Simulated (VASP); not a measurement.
## AsI: single point with PBE

Crystal: AsI.

```xyz
2
Lattice="0.0000 3.3168 3.3168 3.3168 0.0000 3.3168 3.3168 3.3168 0.0000" Properties=species:S:1:pos:R:3 pbc="T T T"
I     3.3168    3.3168    3.3168
As    0.0000    0.0000    0.0000
```

| Item | Value |
| --- | --- |
| Program | VASP 6.6.1 |
| Task | single point |
| Functional | PBE |
| Potentials or basis | VASP PAW PBE potentials, release 64 (I, As) |
| Cutoff | 400 eV |
| k mesh | 9 × 9 × 9 |
| Occupations | fermi-dirac, width 0.1022 eV |
| Spin | no spin polarisation |
| Dipole correction | no |
| k mesh for the DOS | 14 × 14 × 14 |
| Occupations for the DOS | tetrahedron |
| Further INCAR settings | ALGO = Normal; EDIFF = 1e-06; NBANDS = 13 |

| Property | Result |
| --- | --- |
| Valence electrons inside the program's atomic spheres | I 4.13; As 2.52 |

Levels at points of the mesh, in eV from the Fermi level:
```tsv
k point	band 4	band 5	band 6	band 7	band 8	band 9
(0.00, 0.00, 0.00)	-2.85	-2.85	0.91	0.91	0.91	5.43
(0.50, 0.00, 0.00)	-2.58	-2.51	-0.99	-0.69	-0.69	7.38
(0.50, 0.50, 0.00)	-3.78	-3.78	1.64	1.64	2.33	3.41
```

It took 27 s on 1 thread of Intel Xeon 8481C, with other jobs on the host, peak memory 0.22 GiB.

Caveat: spin-orbit coupling is left out, which moves the levels of the heavy elements.
